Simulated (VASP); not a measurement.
# ZnO (R-3m) in VASP: relaxation of cell and atoms with PBE

Aim: the relaxation of cell and atoms of ZnO with PBE.

Program: VASP 6.6.1. These are calculated values, not measurements. Logs are shortened: lines on timing, memory, paths and dates and some standing lists are left out, and cuts for length are marked.

## 1. The cell of the first run

The structure is trigonal, space group R-3m (No. 166). Conventional cell: a = 2.917 Å, b = 2.917 Å, c = 15.901 Å, α = 90.00°, β = 90.00°, γ = 120.00°. Within 2.3 Å of Zn (site symmetry 3m) lie 3 O at 1.72 Å and 3 Zn at 1.84 Å. O (site symmetry -3m) has 6 Zn at 1.72 Å within 2.3 Å. O (site symmetry -3m) has 8 Zn at 2.83 to 3.02 Å and 12 O at 2.92 to 3.14 Å within 3.7 Å.

## 2. Relaxation of cell and atoms, PBE, collinear spin, ferromagnetic start

Contents of INCAR:

```
SYSTEM = ZnO
PREC = Accurate
ENCUT = 600
EDIFF = 1E-6
ISMEAR = 0
SIGMA = 0.1
LREAL = .False.
LASPH = .True.
NELM = 150
ALGO = Normal
ISIF = 3
LWAVE = .False.
LCHARG = .False.
ISPIN = 2
MAGMOM = 0 0 1 1
LORBIT = 11
GGA = PE
IBRION = 2
NSW = 90
EDIFFG = -0.04
```

Contents of KPOINTS:

```
regular mesh
0
Gamma
  6 6 6
  0 0 0
```

Contents of POSCAR:

```
ZnO
1.0
    1.4583657500      0.8419878600      5.3003504600
   -1.4583657500      0.8419878600      5.3003504600
    0.0000000000     -1.6839757200      5.3003504600
Zn O
2 2
Direct
    0.1899717600      0.1899717600      0.1899717600
    0.8100282400      0.8100282400      0.8100282400
    0.5000000000      0.5000000000      0.5000000000
    0.0000000000      0.0000000000      0.0000000000
```

Potentials or basis: VASP PAW PBE potentials, release 64 (Zn, O).

The run is started by

```
$ cat potpaw_PBE.64/Zn/POTCAR potpaw_PBE.64/O/POTCAR > POTCAR
$ mpirun -np 1 vasp_std > vasp.out
```

OUTCAR:

```text
SYSTEM = ZnO
   PREC = Accurate
   ENCUT = 600
   EDIFF = 1E-6
   ISMEAR = 0
   LREAL = .False.
   LASPH = .True.
   NELM = 150
   ISIF = 3
   ISPIN = 2
   LORBIT = 11
   GGA = PE
   IBRION = 2
   NSW = 90
   EDIFFG = -0.04

 ion  position               nearest neighbor table
   1  0.190  0.190  0.190-   3 1.72   3 1.72   3 1.72   2 1.84   2 1.84   2 1.84
   2  0.810  0.810  0.810-   3 1.72   3 1.72   3 1.72   1 1.84   1 1.84   1 1.84
   3  0.500  0.500  0.500-   1 1.72   1 1.72   2 1.72   2 1.72   1 1.72   2 1.72
   4  0.000  0.000  0.000-

  LATTYP: Found a trigonal (rhomboedric) cell.
 ALAT       =     5.5614287028
 COS(alpha) =     0.8624723058

  Lattice vectors:

 A1 = (   1.4583657500,   0.8419878600,   5.3003504600)
 A2 = (  -1.4583657500,   0.8419878600,   5.3003504600)
 A3 = (   0.0000000000,  -1.6839757200,   5.3003504600)

Analysis of symmetry for initial positions (statically):
=====================================================================
 Subroutine PRICEL returns:
 Original cell was already a primitive cell.

 Routine SETGRP: Setting up the symmetry group for a
 trigonal (rhombohedral) supercell.

 Subroutine GETGRP returns: Found 12 space group operations
 (whereof 12 operations were pure point group operations)
 out of a pool of 12 trial point group operations.

The static configuration has the point symmetry D_3d.

Analysis of symmetry for dynamics (positions and initial velocities):
=====================================================================
 Subroutine PRICEL returns:
 Original cell was already a primitive cell.

 Routine SETGRP: Setting up the symmetry group for a
 trigonal (rhombohedral) supercell.

 Subroutine GETGRP returns: Found 12 space group operations
 (whereof 12 operations were pure point group operations)
 out of a pool of 12 trial point group operations.

The dynamic configuration has the point symmetry D_3d.

Analysis of structural, dynamic, and magnetic symmetry:
=====================================================================
 Subroutine PRICEL returns:
 Original cell was already a primitive cell.

 Routine SETGRP: Setting up the symmetry group for a
 trigonal (rhombohedral) supercell.

 Subroutine GETGRP returns: Found 12 space group operations
 (whereof 12 operations were pure point group operations)
 out of a pool of 12 trial point group operations.

The overall configuration has the point symmetry D_3d.

 Subroutine INISYM returns: Found 12 space group operations
 (whereof 12 operations are pure point group operations),
 and found     1 'primitive' translations

----------------------------------------------------------------------------------------

                                     Primitive cell

  volume of cell :      39.0506

  direct lattice vectors                    reciprocal lattice vectors
     1.458365750  0.841987860  5.300350460     0.342849522  0.197944263  0.062888923
    -1.458365750  0.841987860  5.300350460    -0.342849522  0.197944263  0.062888923
     0.000000000 -1.683975720  5.300350460     0.000000000 -0.395888527  0.062888923

  length of vectors
     5.561428703  5.561428703  5.561428704     0.400852520  0.400852520  0.400852519

  position of ions in fractional coordinates (direct lattice)
     0.189971760  0.189971760  0.189971760
     0.810028240  0.810028240  0.810028240
     0.500000000  0.500000000  0.500000000
     0.000000000  0.000000000  0.000000000

  ion indices of the primitive-cell ions
   primitive index   ion index
                 1           1
                 2           2
                 3           3
                 4           4

----------------------------------------------------------------------------------------

 KPOINTS: regular mesh

Automatic generation of k-mesh.
 Grid dimensions read from file:
 generate k-points for:    6    6    6

 Generating k-lattice:

  Cartesian coordinates                     Fractional coordinates (reciprocal lattice)
     0.057141587  0.032990711  0.010481487     0.166666667  0.000000000  0.000000000
    -0.057141587  0.032990711  0.010481487     0.000000000  0.166666667  0.000000000
     0.000000000 -0.065981421  0.010481487     0.000000000  0.000000000  0.166666667

  Length of vectors
     0.066808753  0.066808753  0.066808753

  Shift w.r.t. Gamma in fractional coordinates (k-lattice)
     0.000000000  0.000000000  0.000000000

 Subroutine IBZKPT returns following result:
 ===========================================

 Found     32 irreducible k-points:

 Following reciprocal coordinates:
            Coordinates               Weight
  0.000000  0.000000  0.000000      1.000000
  0.166667  0.000000  0.000000      6.000000
  0.333333  0.000000  0.000000      6.000000
  0.500000  0.000000 -0.000000      3.000000
  0.166667  0.166667  0.000000      6.000000
  0.333333  0.166667  0.000000     12.000000
[... 16 lines left out ...]
  0.500000  0.500000  0.166667      6.000000
 -0.333333  0.500000  0.166667     12.000000
 [... further k-points ...]
   k-points           NKPTS =     32   k-points in BZ     NKDIM =     32   number of bands    NBANDS=     23
   number of dos      NEDOS =    301   number of ions     NIONS =      4
   total plane-waves  NPLWV = 110592
   dimension x,y,z NGX =    48 NGY =   48 NGZ =   48
   dimension x,y,z NGXF=    96 NGYF=   96 NGZF=   96
   ions per type =               2   2
   NGX,Y,Z   is equivalent  to a cutoff of  14.35, 14.35, 14.35 a.u.
   NGXF,Y,Z  is equivalent  to a cutoff of  28.70, 28.70, 28.70 a.u.
 SYSTEM =  ZnO
   PREC   = accura    normal or accurate (medium, high low for compatibility)
   ISTART =      0    job   : 0-new  1-cont  2-samecut
   ICHARG =      2    charge: 1-file 2-atom 10-const
   ISPIN  =      2    spin polarized calculation?
   LNONCOLLINEAR =      F non collinear calculations
   LSORBIT =      F    spin-orbit coupling
   LASPH  =      T    aspherical Exc in radial PAW
   ENCUT  =  600.0 eV  44.10 Ry    6.64 a.u.  11.11 11.11 11.11*2*pi/ulx,y,z
   NELM   =    150;   NELMIN=  2; NELMDL= -5     # of ELM steps
   EDIFF  = 0.1E-05   stopping-criterion for ELM
   LREAL  =      F    real-space projection
   EDIFFG = -.4E-01   stopping-criterion for IOM
   NSW    =     90    number of steps for IOM
   IBRION =      2    ionic relax: 0-MD 1-quasi-New 2-CG
   NFREE  =      1    steps in history (QN), initial steepest desc. (CG)
   ISIF   =      3    stress and relaxation
   ISYM   =      2    0-nonsym 1-usesym 2-fastsym
   POTIM  = 0.5000    time-step for ionic-motion
   TEBEG  =    0.0;   TEEND  =   0.0 temperature during run
   PSTRESS=    0.0 pullay stress
   NELECT =      36.0000    total number of electrons
   NUPDOWN=      -1.0000    fix difference up-down
   EMIN   =  10.00;   EMAX   =-10.00  energy-range for DOS
   EFERMI =   0.00;   METHOD = LEGACY
   ISMEAR =     0;   SIGMA  =   0.10  broadening in eV -4-tet -1-fermi 0-gaus
   EFERMI_NEDOS =   21; number of points for ismear=-14 and -15
   IALGO  =     38    algorithm
   IMIX   =      4    mixing-type and parameters
     AMIX     =   0.40;   BMIX     =  1.00
     AMIX_MAG =   1.60;   BMIX_MAG =  1.00
  volume/ion in A,a.u.               =       9.76        65.88
  Fermi-wavevector in a.u.,A,eV,Ry     =   1.593308  3.010915 34.540145  2.538629
  Thomas-Fermi vector in A             =   2.691558
   LORBIT       =     11    0 simple, 1 ext, 2 COOP (PROOUT), +10 PAW based schemes
   GGA     = PE    functional components
   LHFCALC =     F    Hartree Fock is set to
   AEXX    =    0.0000 exact exchange contribution
   IVDW    =     0    specifies the selected vdW correction
   LEPSILON=     F    determine dielectric tensor
   LRPA    =     F    only Hartree local field effects (RPA)
 conjugate gradient relaxation of ions
 spin polarized calculation
 Gauss-broadening in eV      SIGMA  =   0.10
  energy-cutoff  :      600.00
  volume of cell :       39.05
 maximum number of plane-waves:      1314
 NGX is ok and might be reduce to    48

--------------------------------------- Ionic step        1  -------------------------------------------

 number of electron      36.0000000 magnetization       0.0265060

 number of electron      36.0000000 magnetization      -0.6463990

 Free energy of the ion-electron system (eV)
  ---------------------------------------------------
  ext. energy  EPLUGINS =         0.00000000
  ---------------------------------------------------
  free energy    TOTEN  =         2.42141943 eV

  energy without entropy =        2.43007568  energy(sigma->0) =        2.42574756

------------------------ aborting loop because EDIFF is reached ----------------------------------------

  FORCE on cell =-STRESS in cart. coord.  units (eV):
  Direction    XX          YY          ZZ          XY          YZ          ZX
  --------------------------------------------------------------------------------------
  -------------------------------------------------------------------------------------
  Total       62.8367615     62.8367618      2.8193613      0.0000000      0.0000000      0.0000000
  in kB     2578.0791955   2578.0792056    115.6733178      0.0000000      0.0000000      0.0000000
  external PRESSURE =    1757.2772396 kB  Pullay stress =       0.0000000 kB
[... 3889 lines left out ...]
     22      12.9603      0.00000
     23      15.0702      0.00000

 [... further k-points ...]

[... ionic steps 4 to 18 ...]

--------------------------------------- Ionic step       19  -------------------------------------------

 number of electron      36.0000004 magnetization      -0.0000000

 number of electron      36.0000004 magnetization       0.0000000
[... 77 lines left out ...]
 number of electron      36.0000005 magnetization       0.0000000

 number of electron      36.0000005 magnetization      -0.0000000

 Free energy of the ion-electron system (eV)
  ---------------------------------------------------
  ext. energy  EPLUGINS =         0.00000000
  ---------------------------------------------------
  free energy    TOTEN  =       -17.26304534 eV

  energy without entropy =      -17.26304533  energy(sigma->0) =      -17.26304533

 E-fermi :   2.6850     XC(G=0): -12.0650

 val. band max:        2.3247935185   @ k =   0.5000   0.5000   0.0000
 cond. band min:       3.0186938560   @ k =   0.0000   0.0000   0.0000
 fundamental gap:      0.6939003375
 Fermi energy:         2.6850165554
[... 1285 lines left out ...]
  FREE ENERGIE OF THE ION-ELECTRON SYSTEM (eV)
  ---------------------------------------------------
  free  energy   TOTEN  =       -17.2630453361 eV

  energy  without entropy=      -17.2630453282  energy(sigma->0) =      -17.26304533

 reached required accuracy - stopping structural energy minimisation

 total charge

# of ion       s       p       d       tot
------------------------------------------
    1        0.395   0.369   9.898  10.662
    2        0.395   0.369   9.898  10.662
    3        1.561   3.412   0.000   4.972
    4        1.561   3.411   0.000   4.972
--------------------------------------------------
tot          3.911   7.560  19.797  31.268

 magnetization (x)

# of ion       s       p       d       tot
------------------------------------------
    1        0.000  -0.000  -0.000  -0.000
    2        0.000  -0.000  -0.000  -0.000
    3        0.000   0.000   0.000   0.000
    4        0.000  -0.000   0.000   0.000
--------------------------------------------------
tot          0.000  -0.000  -0.000   0.000
```

Run time: 44 min. Hardware: 1 thread of Intel Xeon Platinum 8559C (Emerald Rapids), shared host; peak memory 0.47 GiB.

Results:

- Free energy: -17.2630 eV
- Relaxed volume: 10.21 Å³/atom
- Relaxed cell: a = 5.299 Å, b = 5.299 Å, c = 5.299 Å, α = 33.71°, β = 33.71°, γ = 33.71°
- Space group after relaxing (to 0.1 Å): Fm-3m (No. 225)
- Energy gained by relaxing: 4921.1 meV/atom
- Ionic steps: 21
- Pressure after relaxing: -0.2 GPa
- Largest force after relaxing: 0.024 eV/Å
- Band gap on the k mesh: 0.69 eV (least direct gap 0.70 eV)
- Net moment: 0.00 μB per cell
- Valence electrons inside the program's atomic spheres: Zn 10.66; O 4.97

Forces in eV/Å, atoms in the order of the input:
```
Zn   0.000  0.000  0.024
Zn   0.000  0.000 -0.024
O    0.000  0.000  0.000
O    0.000  0.000  0.000
```

The path:
```csv
step,energy change (eV),largest force (eV/Å),pressure (GPa),volume (Å³)
1,0.0000,19.8711,175.73,39.05
2,0.8789,0.0020,-46.36,124.77
3,-14.1350,1.7158,-24.15,69.46
4,-14.5131,2.1920,-21.06,65.99
5,-14.7229,3.5377,-11.74,59.39
6,-14.7457,3.3062,-13.07,60.29
7,-16.4679,3.7232,-13.34,52.61
8,-18.0001,0.1441,48.44,33.25
9,-18.3628,3.4814,1.69,41.36
10,-18.6265,2.5931,13.51,38.06
11,-18.6186,2.2494,18.73,37.10
12,-18.8829,2.0878,11.07,38.44
13,-19.0395,0.4992,12.17,37.93
14,-19.3885,0.1938,-3.87,41.62
15,-19.4053,0.0329,-10.49,43.86
16,-19.6162,0.2249,-8.17,43.11
17,-19.6273,0.2844,-7.39,42.92
18,-19.6801,0.0488,1.99,40.30
19,-19.6834,0.0967,0.06,40.77
20,-19.6834,0.1017,-0.07,40.81
21,-19.6845,0.0242,-0.16,40.82
```

Final structure:
```
Zn O
1.0
     1.53627    0.88697    4.99301
    -1.53627    0.88697    4.99301
     0.00000   -1.77394    4.99301
Zn O
2 2
Direct
  0.24992 0.24992 0.24992
  0.75008 0.75008 0.75008
  0.50000 0.50000 0.50000
  0.00000 0.00000 0.00000
```

Caveat: semilocal functionals underestimate gaps, and a narrow one can read as zero.
